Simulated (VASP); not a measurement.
A run of VASP 6.6.1:

Contents of INCAR:

```
ALGO = Normal
EDIFF = 1E-6
ENCUT = 500
GGA_COMPAT = False
ISIF = 2
ISMEAR = -1
LASPH = True
LCHARG = False
LREAL = False
LWAVE = False
NBANDS = 18
NELM = 120
PREC = Accurate
SIGMA = 0.1
```

KPOINTS

```
k-points
0
Gamma
  11 11 11
```

The input POSCAR:

```
ZnAg
1.0
    3.1560000000      0.0000000000      0.0000000000
    0.0000000000      3.1560000000      0.0000000000
    0.0000000000      0.0000000000      3.1560000000
Zn Ag
1 1
Direct
    0.5000000000      0.5000000000      0.5000000000
    0.0000000000      0.0000000000      0.0000000000
```

Potentials or basis: VASP PAW LDA potentials, release 64 (Zn, Ag).

The run is started by

```sh
$ cat potpaw_LDA.64/Zn/POTCAR potpaw_LDA.64/Ag/POTCAR > POTCAR
$ mpirun -np 1 vasp_std > vasp.out
```

Hardware: 1 thread of Intel Xeon 8481C, with other jobs on the host.

Problem. How long does it take, and how much memory?

Solution. Run time: 14 s on 1 thread of Intel Xeon 8481C, with other jobs on the host, peak memory 0.15 GiB. Counts: scf iterations 12, k points 56.
